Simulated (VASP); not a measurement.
# Si (Cmce) in VASP: notebook, part 2 of 2

VASP 6.6.1. The steps go on from the part before.

### 3 Single point, PBE (z stretched by +3 %, then relaxed in part)

Contents of INCAR:

```
ALGO = Normal
EDIFF = 1E-6
ENCUT = 520
GGA = PE
ISIF = 2
ISMEAR = -1
KPAR = 2
LASPH = True
LCHARG = False
LREAL = False
LWAVE = False
NBANDS = 26
NELM = 80
PREC = Accurate
SIGMA = 0.05
```

Contents of KPOINTS:

```
k-points
0
Gamma
  12 12 10
```

Contents of POSCAR:

```
Si
1.0
    3.9600000000     -2.3793000000      0.0000000000
    3.9600000000      2.3793000000      0.0000000000
    0.0000000000      0.0000000000      4.8781830000
Si
8
Direct
    0.8291566600      0.1708433400      0.3238125139
    0.6708433400      0.3291566600      0.8238125139
    0.1708433400      0.8291566600      0.6761874861
    0.3291566600      0.6708433400      0.1761874861
    0.2174787964      0.2174787964      0.0000000000
    0.2825212036      0.2825212036      0.5000000000
    0.7825212036      0.7825212036      0.0000000000
    0.7174787964      0.7174787964      0.5000000000
```

Potentials or basis: VASP PAW PBE potentials, release 64 (Si).

Run with:

```
> cat potpaw_PBE.64/Si/POTCAR > POTCAR
> mpirun -np 2 vasp_std > vasp.out
```

OUTCAR:

```text
EDIFF = 1E-6
   ENCUT = 520
   GGA = PE
   ISIF = 2
   ISMEAR = -1
   LASPH = True
   LREAL = False
   NELM = 80
   PREC = Accurate

 ion  position               nearest neighbor table
   1  0.829  0.171  0.324-   3 2.37   5 2.47   7 2.47   8 2.48   6 2.48   4 2.49   4 2.49   8 2.53
                             6 2.53   2 2.55   2 2.55
   2  0.671  0.329  0.824-   4 2.37   6 2.47   8 2.47   5 2.48   7 2.48   3 2.49   3 2.49   5 2.53
                             7 2.53   1 2.55   1 2.55
   3  0.171  0.829  0.676-   1 2.37   5 2.47   7 2.47   8 2.48   6 2.48   2 2.49   2 2.49   8 2.53
                             6 2.53   4 2.55   4 2.55
   4  0.329  0.671  0.176-   2 2.37   6 2.47   8 2.47   5 2.48   7 2.48   1 2.49   1 2.49   5 2.53
                             7 2.53   3 2.55   3 2.55
   5  0.217  0.217  0.000-   7 2.43   7 2.43   1 2.47   3 2.47   4 2.48   2 2.48   6 2.49   6 2.49
                             2 2.53   4 2.53
   6  0.283  0.283  0.500-   8 2.43   8 2.43   2 2.47   4 2.47   1 2.48   3 2.48   5 2.49   5 2.49
                             3 2.53   1 2.53
   7  0.783  0.783  0.000-   5 2.43   5 2.43   1 2.47   3 2.47   4 2.48   2 2.48   8 2.49   8 2.49
                             2 2.53   4 2.53
   8  0.717  0.717  0.500-   6 2.43   6 2.43   2 2.47   4 2.47   1 2.48   3 2.48   7 2.49   7 2.49
                             3 2.53   1 2.53

  LATTYP: Found a base centered orthorhombic cell.
 ALAT       =     4.7586000000
 B/A-ratio  =     1.6643550624
 C/A-ratio  =     1.0251298701

  Lattice vectors:

 A1 = (  -3.9600000000,  -2.3793000000,   0.0000000000)
 A2 = (   3.9600000000,  -2.3793000000,   0.0000000000)
 A3 = (   0.0000000000,   0.0000000000,   4.8781830000)

Analysis of symmetry for initial positions (statically):
=====================================================================
 Subroutine PRICEL returns:
 Original cell was already a primitive cell.

 Routine SETGRP: Setting up the symmetry group for a
 base centered orthorhombic supercell.

 Subroutine GETGRP returns: Found  8 space group operations
[... 156 lines left out ...]
   GGA     = PE    functional components
   LHFCALC =     F    Hartree Fock is set to
   AEXX    =    0.0000 exact exchange contribution
   IVDW    =     0    specifies the selected vdW correction
   LEPSILON=     F    determine dielectric tensor
   LRPA    =     F    only Hartree local field effects (RPA)
 non-spin polarized calculation
  energy-cutoff  :      520.00
  volume of cell :       91.92
 maximum number of plane-waves:      2500
   NGX = 17   NGY = 17   NGZ = 19

 number of electron      32.0000000 magnetization

 Free energy of the ion-electron system (eV)
  ---------------------------------------------------
  ext. energy  EPLUGINS =         0.00000000
  ---------------------------------------------------
  free energy    TOTEN  =       -37.52032838 eV

  energy without entropy =      -37.49527853  energy(sigma->0) =      -37.50780345

 E-fermi :  13.4133     XC(G=0): -12.1331

 val. band max:       13.4126710800   @ k =   0.4167   0.0000   0.2000
 cond. band min:      13.4142906865   @ k =   0.4167   0.3333   0.5000
 fundamental gap:      0.0016196065
 Fermi energy:        13.4132749908

 k-point     1 :       0.0000    0.0000    0.0000
  band No.  band energies     occupation
      1      -3.2849      2.00000
      2       2.4904      2.00000
      3       2.9482      2.00000
      4       4.7024      2.00000
      5       5.3853      2.00000
      6       5.4011      2.00000
[... 685 lines left out ...]
     25      19.5235      0.00000
     26      19.8739      0.00000

 [... further k-points ...]

------------------------ aborting loop because EDIFF is reached ----------------------------------------

  FORCE on cell =-STRESS in cart. coord.  units (eV):
  Direction    XX          YY          ZZ          XY          YZ          ZX
  --------------------------------------------------------------------------------------
  -------------------------------------------------------------------------------------
  Total       22.7127812     22.9646391     18.5623622      0.0000000      0.0000000      0.0000000
  in kB      395.8662032    400.2558905    323.5276112      0.0000000      0.0000000      0.0000000
  external PRESSURE =     373.2165683 kB  Pullay stress =       0.0000000 kB

 VOLUME and BASIS-vectors are now :
 -----------------------------------------------------------------------------
  energy-cutoff  :      520.00
  volume of cell :       91.92
      direct lattice vectors                 reciprocal lattice vectors
     3.960000000 -2.379300000  0.000000000     0.126262626 -0.210145841  0.000000000
     3.960000000  2.379300000  0.000000000     0.126262626  0.210145841  0.000000000
     0.000000000  0.000000000  4.878183000     0.000000000  0.000000000  0.204994360

 POSITION                                       TOTAL-FORCE (eV/Angst)
 -----------------------------------------------------------------------------------
      3.96000     -1.56632      1.57962         0.000000     -0.003847      0.001781
      3.96000     -0.81298      4.01871         0.000000      0.003847      0.001781
      3.96000      1.56632      3.29857         0.000000      0.003847     -0.001781
      3.96000      0.81298      0.85947         0.000000     -0.003847     -0.001781
      1.72243      0.00000      0.00000         0.009021      0.000000     -0.000000
      2.23757      0.00000      2.43909        -0.009021      0.000000      0.000000
      6.19757      0.00000      0.00000        -0.009021      0.000000      0.000000
      5.68243      0.00000      2.43909         0.009021      0.000000     -0.000000
 -----------------------------------------------------------------------------------
    total drift:                               -0.000000      0.000000     -0.000000

  FREE ENERGIE OF THE ION-ELECTRON SYSTEM (eV)
  ---------------------------------------------------
  free  energy   TOTEN  =       -37.5203283800 eV

  energy  without entropy=      -37.4952785278  energy(sigma->0) =      -37.50780345
```

stdout:

```text
POSCAR found type information on POSCAR Si
 POSCAR found :  1 types and       8 ions
 scaLAPACK will be used
 LDA part: xc-table for (Slater+PW92), standard interpolation
 POSCAR, INCAR and KPOINTS ok, starting setup
 FFT: planning ... GRIDC
 FFT: planning ... GRID_SOFT
 FFT: planning ... GRID
 WAVECAR not read
 entering main loop
```

Run time: 4.1 min. Hardware: 2 MPI ranks of Intel Xeon Platinum 8488C (Sapphire Rapids), shared host; peak memory 0.48 GiB.

Results:

```
Free energy            : -37.5203 eV
Pressure               : 37.3 GPa
Largest force          : 0.009 eV/Å
Band gap on the k mesh : zero (bands 16 and 17 overlap by 4.18 eV)
```

Forces in eV/Å, atoms in the order of the input:
```
Si   0.000 -0.004  0.002
Si   0.000  0.004  0.002
Si   0.000  0.004 -0.002
Si   0.000 -0.004 -0.002
Si   0.009  0.000  0.000
Si  -0.009  0.000  0.000
Si  -0.009  0.000  0.000
Si   0.009  0.000  0.000
```

Levels at points of the mesh, in eV from the Fermi level:
| k point | band 12 | band 13 | band 14 | band 15 | band 16 | band 17 | band 18 | band 19 | band 20 | band 21 |
| --- | --- | --- | --- | --- | --- | --- | --- | --- | --- | --- |
| (0.00, 0.00, 0.00) | -3.05 | -3.05 | -3.03 | -2.65 | -2.25 | -1.81 | -1.16 | -1.07 | -0.76 | -0.54 |
| (0.50, 0.00, 0.00) | -3.82 | -2.27 | -2.27 | -1.25 | -1.25 | 1.72 | 1.72 | 3.13 | 3.13 | 3.52 |
| (0.50, 0.50, 0.00) | -3.52 | -2.28 | -1.75 | -1.13 | -1.09 | 2.33 | 3.01 | 3.15 | 3.33 | 3.45 |
| (0.00, 0.00, 0.50) | -6.23 | -5.84 | -5.84 | -3.49 | -3.49 | 3.83 | 3.83 | 4.16 | 4.16 | 4.74 |
| (0.50, 0.00, 0.50) | -1.62 | -1.17 | -1.17 | 0.04 | 0.04 | 0.15 | 0.15 | 0.74 | 0.74 | 2.36 |
| (0.50, 0.50, 0.50) | -1.45 | -0.92 | -0.92 | -0.29 | -0.29 | 0.20 | 0.20 | 0.41 | 0.41 | 2.75 |

Caveat: the cell differs from its parent crystal (z stretched by +3 %, then relaxed in part); the stress differs along the axes, from 32 to 40 GPa.
